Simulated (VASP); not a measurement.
# ZrC in VASP: a series of runs, part 2 of 2

VASP 6.6.1. Earlier steps stand in the parts before.

**3. Single point, PBE**

This run uses another cell than the first one, of 13.03 Å³/atom.

INCAR reads:

```
ALGO = Normal
EDIFF = 1E-6
ENCUT = 600
GGA = PE
GGA_COMPAT = False
ISIF = 2
ISMEAR = 0
LASPH = True
LCHARG = False
LREAL = False
LWAVE = False
NBANDS = 15
NELM = 120
PREC = Accurate
SIGMA = 0.2
```

KPOINTS reads:

```
k-points
0
Gamma
  8 8 8
```

POSCAR reads:

```
ZrC
1.0
    1.6634855494      0.9604138287      2.7193227852
   -1.6634855494      0.9604138287      2.7193227852
    0.0000000000     -1.9208276605      2.7193227841
Zr C
1 1
Direct
    0.0000000000      0.0000000000      0.0000000000
    0.5000000000      0.5000000000      0.5000000000
```

Potentials or basis: VASP PAW PBE potentials, release 64 (Zr_sv, C).

Command:

```
cat potpaw_PBE.64/Zr_sv/POTCAR potpaw_PBE.64/C/POTCAR > POTCAR
mpirun -np 1 vasp_std > vasp.out
```

OUTCAR:

```text
EDIFF = 1E-6
   ENCUT = 600
   GGA = PE
   ISIF = 2
   ISMEAR = 0
   LASPH = True
   LREAL = False
   NELM = 120
   PREC = Accurate

 ion  position               nearest neighbor table
   1  0.000  0.000  0.000-   2 2.35   2 2.35   2 2.35   2 2.35   2 2.35   2 2.35
   2  0.500  0.500  0.500-   1 2.35   1 2.35   1 2.35   1 2.35   1 2.35   1 2.35

  LATTYP: Found a trigonal (rhomboedric) cell.
 ALAT       =     3.3293085326
 COS(alpha) =     0.5007018314

  Lattice vectors:

 A1 = (   1.6634855494,   0.9604138287,   2.7193227852)
 A2 = (  -1.6634855494,   0.9604138287,   2.7193227852)
 A3 = (   0.0000000000,  -1.9208276605,   2.7193227841)

Analysis of symmetry for initial positions (statically):
=====================================================================
 Subroutine PRICEL returns:
 Original cell was already a primitive cell.

 Routine SETGRP: Setting up the symmetry group for a
 trigonal (rhombohedral) supercell.

 Subroutine GETGRP returns: Found 12 space group operations
 (whereof 12 operations were pure point group operations)
 out of a pool of 12 trial point group operations.

The static configuration has the point symmetry D_3d.

Analysis of symmetry for dynamics (positions and initial velocities):
=====================================================================
 Subroutine PRICEL returns:
 Original cell was already a primitive cell.

 Routine SETGRP: Setting up the symmetry group for a
 trigonal (rhombohedral) supercell.

 Subroutine GETGRP returns: Found 12 space group operations
 (whereof 12 operations were pure point group operations)
 out of a pool of 12 trial point group operations.

The dynamic configuration has the point symmetry D_3d.

 Subroutine INISYM returns: Found 12 space group operations
 (whereof 12 operations are pure point group operations),
 and found     1 'primitive' translations

----------------------------------------------------------------------------------------

                                     Primitive cell

  volume of cell :      26.0669

  direct lattice vectors                    reciprocal lattice vectors
     1.663485549  0.960413829  2.719322785     0.300573696  0.173536304  0.122579539
    -1.663485549  0.960413829  2.719322785    -0.300573696  0.173536304  0.122579539
     0.000000000 -1.920827661  2.719322784     0.000000000 -0.347072609  0.122579539

  length of vectors
     3.329308533  3.329308533  3.329308533     0.368083060  0.368083060  0.368083060

  position of ions in fractional coordinates (direct lattice)
     0.000000000  0.000000000  0.000000000
     0.500000000  0.500000000  0.500000000

  ion indices of the primitive-cell ions
   primitive index   ion index
                 1           1
                 2           2

----------------------------------------------------------------------------------------

 KPOINTS: k-points

Automatic generation of k-mesh.
 Grid dimensions read from file:
 generate k-points for:    8    8    8

 Generating k-lattice:

  Cartesian coordinates                     Fractional coordinates (reciprocal lattice)
     0.037571712  0.021692038  0.015322442     0.125000000 -0.000000000 -0.000000000
    -0.037571712  0.021692038  0.015322442    -0.000000000  0.125000000 -0.000000000
     0.000000000 -0.043384076  0.015322442    -0.000000000 -0.000000000  0.125000000

  Length of vectors
     0.046010383  0.046010383  0.046010383

[... 37 lines left out ...]
   total plane-waves  NPLWV =  21952
   dimension x,y,z NGX =    28 NGY =   28 NGZ =   28
   dimension x,y,z NGXF=    56 NGYF=   56 NGZF=   56
   ions per type =               1   1
   NGX,Y,Z   is equivalent  to a cutoff of  13.98, 13.98, 13.98 a.u.
   NGXF,Y,Z  is equivalent  to a cutoff of  27.96, 27.96, 27.96 a.u.
 SYSTEM =  unknown system
   PREC   = accura    normal or accurate (medium, high low for compatibility)
   ISTART =      0    job   : 0-new  1-cont  2-samecut
   ICHARG =      2    charge: 1-file 2-atom 10-const
   ISPIN  =      1    spin polarized calculation?
   LNONCOLLINEAR =      F non collinear calculations
   LSORBIT =      F    spin-orbit coupling
   LASPH  =      T    aspherical Exc in radial PAW
   ENCUT  =  600.0 eV  44.10 Ry    6.64 a.u.   6.65  6.65  6.65*2*pi/ulx,y,z
   NELM   =    120;   NELMIN=  2; NELMDL= -5     # of ELM steps
   EDIFF  = 0.1E-05   stopping-criterion for ELM
   LREAL  =      F    real-space projection
   EDIFFG = 0.1E-04   stopping-criterion for IOM
   NSW    =      0    number of steps for IOM
   IBRION =     -1    ionic relax: 0-MD 1-quasi-New 2-CG
   NFREE  =      0    steps in history (QN), initial steepest desc. (CG)
   ISIF   =      2    stress and relaxation
   ISYM   =      2    0-nonsym 1-usesym 2-fastsym
   POTIM  = 0.5000    time-step for ionic-motion
   TEBEG  =    0.0;   TEEND  =   0.0 temperature during run
   PSTRESS=    0.0 pullay stress
   NELECT =      16.0000    total number of electrons
   NUPDOWN=      -1.0000    fix difference up-down
   EMIN   =  10.00;   EMAX   =-10.00  energy-range for DOS
   EFERMI =   0.00;   METHOD = LEGACY
   ISMEAR =     0;   SIGMA  =   0.20  broadening in eV -4-tet -1-fermi 0-gaus
   EFERMI_NEDOS =   21; number of points for ismear=-14 and -15
   IALGO  =     38    algorithm
   IMIX   =      4    mixing-type and parameters
     AMIX     =   0.40;   BMIX     =  1.00
     AMIX_MAG =   1.60;   BMIX_MAG =  1.00
  volume/ion in A,a.u.               =      13.03        87.95
  Fermi-wavevector in a.u.,A,eV,Ry     =   1.391292  2.629161 26.336715  1.935694
  Thomas-Fermi vector in A             =   2.515145
   LORBIT       =      0    0 simple, 1 ext, 2 COOP (PROOUT), +10 PAW based schemes
   GGA     = PE    functional components
   LHFCALC =     F    Hartree Fock is set to
   AEXX    =    0.0000 exact exchange contribution
   IVDW    =     0    specifies the selected vdW correction
   LEPSILON=     F    determine dielectric tensor
   LRPA    =     F    only Hartree local field effects (RPA)
 non-spin polarized calculation
 Gauss-broadening in eV      SIGMA  =   0.20
  energy-cutoff  :      600.00
  volume of cell :       26.07
 maximum number of plane-waves:       893
   NGX = 13   NGY = 13   NGZ = 13

 number of electron      16.0000000 magnetization

 Free energy of the ion-electron system (eV)
  ---------------------------------------------------
  ext. energy  EPLUGINS =         0.00000000
  ---------------------------------------------------
  free energy    TOTEN  =       -19.46339426 eV

  energy without entropy =      -19.45748578  energy(sigma->0) =      -19.46044002

 E-fermi :   9.5367     XC(G=0): -12.1132

 val. band max:        9.5158168891   @ k =   0.1250   0.1250  -0.0000
 cond. band min:       9.6199218224   @ k =   0.5000   0.5000  -0.0000
 fundamental gap:      0.1041049333
 Fermi energy:         9.5366817668

 k-point     1 :       0.0000    0.0000    0.0000
  band No.  band energies     occupation
      1     -38.5547      2.00000
      2     -16.2688      2.00000
      3     -16.2677      2.00000
      4     -16.2677      2.00000
      5      -1.7248      2.00000
      6      10.4978      0.00000
      7      10.5044      0.00000
      8      10.5044      0.00000
      9      10.6502      0.00000
     10      10.6635      0.00000
     11      10.6635      0.00000
     12      12.3673      0.00000
     13      12.3673      0.00000
     14      16.8297      0.00000
[... 401 lines left out ...]
      2     -16.8044      2.00000
      3     -16.4211      2.00000
      4     -16.3063      2.00000
      5       0.0210      2.00000
      6       6.0221      2.00000
      7       7.2252      2.00000
      8       7.6739      2.00000
      9      12.0971      0.00000
     10      12.7026      0.00000
     11      13.8320      0.00000
     12      15.5953      0.00000
     13      18.3905      0.00000
     14      18.8974      0.00000
     15      23.2004      0.00000

 [... further k-points ...]

------------------------ aborting loop because EDIFF is reached ----------------------------------------

  FORCE on cell =-STRESS in cart. coord.  units (eV):
  Direction    XX          YY          ZZ          XY          YZ          ZX
  --------------------------------------------------------------------------------------
  -------------------------------------------------------------------------------------
  Total        0.0910754      0.0910754      0.0373840      0.0000000      0.0000000      0.0000000
  in kB        5.5978628      5.5978628      2.2977749      0.0000000      0.0000000      0.0000000
  external PRESSURE =       4.4978335 kB  Pullay stress =       0.0000000 kB

 VOLUME and BASIS-vectors are now :
 -----------------------------------------------------------------------------
  energy-cutoff  :      600.00
  volume of cell :       26.07
      direct lattice vectors                 reciprocal lattice vectors
     1.663485549  0.960413829  2.719322785     0.300573696  0.173536304  0.122579539
    -1.663485549  0.960413829  2.719322785    -0.300573696  0.173536304  0.122579539
     0.000000000 -1.920827661  2.719322784     0.000000000 -0.347072609  0.122579539

 POSITION                                       TOTAL-FORCE (eV/Angst)
 -----------------------------------------------------------------------------------
      0.00000      0.00000      0.00000        -0.000000      0.000000      0.000000
      0.00000     -0.00000      4.07898         0.000000     -0.000000     -0.000000
 -----------------------------------------------------------------------------------
    total drift:                                0.000000      0.000000      0.000000

  FREE ENERGIE OF THE ION-ELECTRON SYSTEM (eV)
  ---------------------------------------------------
  free  energy   TOTEN  =       -19.4633942649 eV

  energy  without entropy=      -19.4574857810  energy(sigma->0) =      -19.46044002
```

OSZICAR:

```text
N       E                     dE             d eps       ncg     rms          rms(c)
DAV:   1     0.113745663714E+03    0.11375E+03   -0.95476E+03  1950   0.121E+03
DAV:   2    -0.178246256654E+02   -0.13157E+03   -0.12241E+03  2482   0.303E+02
DAV:   3    -0.228472853092E+02   -0.50227E+01   -0.49811E+01  2875   0.520E+01
DAV:   4    -0.229346279295E+02   -0.87343E-01   -0.87274E-01  2416   0.629E+00
DAV:   5    -0.229362415602E+02   -0.16136E-02   -0.16136E-02  2757   0.617E-01    0.202E+01
DAV:   6    -0.195755781234E+02    0.33607E+01   -0.64016E+00  2367   0.227E+01    0.700E+00
DAV:   7    -0.194782391003E+02    0.97339E-01   -0.65900E-01  2239   0.592E+00    0.609E+00
DAV:   8    -0.195044524160E+02   -0.26213E-01   -0.35625E-01  2384   0.460E+00    0.512E+00
DAV:   9    -0.194652241102E+02    0.39228E-01   -0.63397E-02  2174   0.181E+00    0.111E+00
DAV:  10    -0.194634017278E+02    0.18224E-02   -0.74858E-03  2559   0.691E-01    0.471E-02
DAV:  11    -0.194634027630E+02   -0.10352E-05   -0.16466E-04  2232   0.121E-01    0.555E-02
DAV:  12    -0.194633960411E+02    0.67219E-05   -0.72444E-06  2501   0.216E-02    0.150E-02
DAV:  13    -0.194633942623E+02    0.17788E-05   -0.22573E-06  2384   0.102E-02    0.453E-03
DAV:  14    -0.194633942649E+02   -0.26764E-08   -0.87203E-08  1227   0.199E-03
   1 F= -.19463394E+02 E0= -.19460440E+02  d E =-.590848E-02
```

Wall time 30 s (1 thread of Intel Xeon (Emerald Rapids), shared host); peak memory 0.17 GiB.

Results:

```
Free energy            : -19.4634 eV
Pressure               : 0.4 GPa
Band gap on the k mesh : zero (bands 8 and 9 overlap by 1.31 eV)
```

Stress tensor (GPa, compression positive):
```
0.56 0.00 0.00
0.00 0.56 0.00
0.00 0.00 0.23
```

**4. Relaxation of cell and atoms, PBE**

This run uses another cell than the first one, of 16.45 Å³/atom.

INCAR reads:

```
  ALGO = Normal
  EDIFF = 1E-7
  EDIFFG = -0.08
  ENCUT = 600
  GGA = PE
  GGA_COMPAT = False
  IBRION = 2
  ISIF = 3
  ISMEAR = 0
  LASPH = True
  LCHARG = False
  LREAL = False
  LWAVE = False
  NELM = 120
  NELMIN = 4
  NSW = 36
  PREC = Accurate
  SIGMA = 0.2
```

KPOINTS reads:

```
k-points
0
Gamma
  7 7 7
```

POSCAR reads:

```
ZrC
1.0
    0.0000000000      2.5433378800      2.5433378800
    2.5433378800      0.0000000000      2.5433378800
    2.5433378800      2.5433378800      0.0000000000
Zr C
1 1
Direct
    0.0000000000      0.0000000000      0.0000000000
    0.5000000000      0.5000000000      0.5000000000
```

Command:

```
cat potpaw_PBE.64/Zr_sv/POTCAR potpaw_PBE.64/C/POTCAR > POTCAR
mpirun -np 1 vasp_std > vasp.out
```

Wall time 54 s (1 thread of Intel Xeon 8481C, shared host); peak memory 0.18 GiB.

Results (log left out):

```yaml
Free_energy: -19.4668 eV
Relaxed_volume: 13.06 Å³/atom
Relaxed_cell: a = 3.331 Å, b = 3.331 Å, c = 3.331 Å, α = 60.00°, β = 60.00°, γ = 60.00°
Space_group_after_relaxing_to_0.1_Å: Fm-3m (No. 225)
Energy_gained_by_relaxing: 410.7 meV/atom
Ionic_steps: 5
Pressure_after_relaxing: 0.0 GPa
Band_gap_on_the_k_mesh: zero (bands 8 and 9 overlap by 1.28 eV)
```

The path:
| step | energy change (eV) | largest force (eV/Å) | pressure (GPa) | volume (Å³) |
| --- | --- | --- | --- | --- |
| 1 | 0.0000 | 0.0000 | -31.83 | 32.90 |
| 2 | 0.9457 | 0.0000 | 110.72 | 19.66 |
| 3 | -0.8164 | 0.0000 | -3.57 | 26.56 |
| 4 | -0.8209 | 0.0000 | -1.02 | 26.25 |
| 5 | -0.8213 | 0.0000 | 0.01 | 26.12 |

Final structure:
```
Zr C
1.0
     0.00000    2.35505    2.35505
     2.35505    0.00000    2.35505
     2.35505    2.35505    0.00000
Zr C
1 1
Cartesian
  0.0000 0.0000 0.0000
  2.3550 2.3550 2.3550
```

Levels at points of the mesh, in eV from the Fermi level:
| k point | band 4 | band 5 | band 6 | band 7 | band 8 | band 9 | band 10 | band 11 | band 12 |
| --- | --- | --- | --- | --- | --- | --- | --- | --- | --- |
| (0.00, 0.00, 0.00) | -25.82 | -11.25 | 0.97 | 0.97 | 0.97 | 1.12 | 1.12 | 1.12 | 2.82 |

Caveat: the volume moved by over 15 % at a fixed basis, so the end points are rough.

**5. Single point, PBE**

This run uses another cell than the first one, of 13.04 Å³/atom.

INCAR reads:

```
  PREC = Accurate
  ENCUT = 600
  EDIFF = 1E-6
  ISMEAR = 0
  SIGMA = 0.2
  LREAL = False
  LASPH = True
  NELM = 120
  ALGO = Normal
  ISIF = 2
  LWAVE = False
  LCHARG = True
  GGA = PE
  LELF = True
  LVHAR = True
  NBANDS = 15
  GGA_COMPAT = False
```

KPOINTS reads:

```
regular mesh
0
Gamma
  7 7 7
```

POSCAR reads:

```
ZrC
1.0
    1.6645501451      0.9610284744      2.7181734832
   -1.6645501451      0.9610284744      2.7181734832
    0.0000000000     -1.9220569487      2.7181734832
Zr C
1 1
Direct
    0.3359215710      0.3359215710      0.3359215710
    0.8359606990      0.8359606990      0.8359606990
```

Potentials or basis: VASP PAW PBE potentials, release 64 (Zr_sv, C).

Command:

```
cat potpaw_PBE.64/Zr_sv/POTCAR potpaw_PBE.64/C/POTCAR > POTCAR
mpirun -np 1 vasp_std > vasp.out
```

OUTCAR:

```text
PREC = Accurate
   ENCUT = 600
   EDIFF = 1E-6
   ISMEAR = 0
   LREAL = False
   LASPH = True
   NELM = 120
   ISIF = 2
   GGA = PE

 ion  position               nearest neighbor table
   1  0.336  0.336  0.336-   2 2.35   2 2.35   2 2.35   2 2.35   2 2.35   2 2.35
   2  0.836  0.836  0.836-   1 2.35   1 2.35   1 2.35   1 2.35   1 2.35   1 2.35

  LATTYP: Found a face centered cubic cell.
 ALAT       =     4.7080293115

  Lattice vectors:

 A1 = (   1.6645501451,   0.9610284744,   2.7181734832)
 A2 = (  -1.6645501451,   0.9610284744,   2.7181734832)
 A3 = (   0.0000000000,  -1.9220569487,   2.7181734832)

Analysis of symmetry for initial positions (statically):
=====================================================================
 Subroutine PRICEL returns:
 Original cell was already a primitive cell.

 Routine SETGRP: Setting up the symmetry group for a
 face centered cubic supercell.

 Subroutine GETGRP returns: Found  6 space group operations
 (whereof  6 operations were pure point group operations)
 out of a pool of 48 trial point group operations.

[... 175 lines left out ...]
      5      -1.7290      2.00000
      6      10.4960      0.00000
      7      10.4960      0.00000
      8      10.4961      0.00000
      9      10.6481      0.00000
     10      10.6481      0.00000
     11      10.6482      0.00000
     12      12.3542      0.00000
     13      12.3542      0.00000
     14      16.8124      0.00000
[... 401 lines left out ...]
      2     -16.9012      2.00000
      3     -16.5407      2.00000
      4     -16.4903      2.00000
      5      -0.1286      2.00000
      6       6.3302      2.00000
      7       7.6053      2.00000
      8       8.6187      2.00000
      9      10.0832      0.00009
     10      14.4164      0.00000
     11      15.0325      0.00000
     12      15.3562      0.00000
     13      17.4842      0.00000
     14      21.0204      0.00000
     15      22.2334      0.00000

 [... further k-points ...]

------------------------ aborting loop because EDIFF is reached ----------------------------------------

  FORCE on cell =-STRESS in cart. coord.  units (eV):
  Direction    XX          YY          ZZ          XY          YZ          ZX
  --------------------------------------------------------------------------------------
  -------------------------------------------------------------------------------------
  Total        0.0503020      0.0503020      0.0507482      0.0000000      0.0000000     -0.0000000
  in kB        3.0891134      3.0891134      3.1165165      0.0000000      0.0000000     -0.0000000
  external PRESSURE =       3.0982478 kB  Pullay stress =       0.0000000 kB

 VOLUME and BASIS-vectors are now :
 -----------------------------------------------------------------------------
  energy-cutoff  :      600.00
  volume of cell :       26.09
      direct lattice vectors                 reciprocal lattice vectors
     1.664550145  0.961028474  2.718173483     0.300381458  0.173425316  0.122631368
    -1.664550145  0.961028474  2.718173483    -0.300381458  0.173425316  0.122631368
     0.000000000 -1.922056949  2.718173483     0.000000000 -0.346850632  0.122631368

 POSITION                                       TOTAL-FORCE (eV/Angst)
 -----------------------------------------------------------------------------------
      0.00000      0.00000      2.73928         0.000000      0.000000      0.002154
      0.00000      0.00000      6.81686         0.000000     -0.000000     -0.002154
 -----------------------------------------------------------------------------------
    total drift:                                0.000000     -0.000000      0.000008

  FREE ENERGIE OF THE ION-ELECTRON SYSTEM (eV)
  ---------------------------------------------------
  free  energy   TOTEN  =       -19.4617344463 eV

  energy  without entropy=      -19.4544986028  energy(sigma->0) =      -19.45811652
```

It took 19 s on 1 thread of Intel Xeon 8481C, shared host; peak memory 0.17 GiB.

What came out:

```yaml
Free_energy: -19.4617 eV
Pressure: 0.3 GPa
Band_gap_on_the_k_mesh: zero (bands 8 and 9 overlap by 1.28 eV)
```

Forces in eV/Å, atoms in the order of the input:
```
Zr   0.000  0.000  0.002
C    0.000  0.000 -0.002
```

Levels at points of the mesh, in eV from the Fermi level:
| k point | band 4 | band 5 | band 6 | band 7 | band 8 | band 9 | band 10 | band 11 | band 12 | band 13 |
| --- | --- | --- | --- | --- | --- | --- | --- | --- | --- | --- |
| (0.00, 0.00, 0.00) | -25.81 | -11.26 | 0.97 | 0.97 | 0.97 | 1.12 | 1.12 | 1.12 | 2.83 | 2.83 |

**6. Overview**

| task | cell | k mesh | smearing | gap on the mesh (eV) | pressure (GPa) |
| --- | --- | --- | --- | --- | --- |
| single point | a = 3.296 Å, angles 60.0°, 2 atoms | 16 × 16 × 16 | gaussian 0.1 eV | none | 7.4 |
| single point | a = 3.329 Å, angles 60.0°, 2 atoms | 8 × 8 × 8 | gaussian 0.2 eV | none | 0.4 |
| relaxation of cell and atoms | relaxed from a = 3.597 Å, angles 60.0°, 2 atoms | 7 × 7 × 7 | gaussian 0.2 eV | none | 0.0 |
| single point | a = 3.329 Å, angles 60.0°, 2 atoms | 7 × 7 × 7 | gaussian 0.2 eV | none | 0.3 |

Alike in all rows: level PBE; potentials or basis VASP PAW PBE potentials, release 64 (Zr_sv, C); no spin polarisation; cutoff (eV) 600.

Caveats: the cell stands under pressure (at least some runs); the volume moved by over 15 % at a fixed basis, so the end points are rough (at least some runs).

Absolute energies hang on the potentials; compare differences alone.

The gap in the log of VASP goes by the Fermi energy; the results here count the filled bands.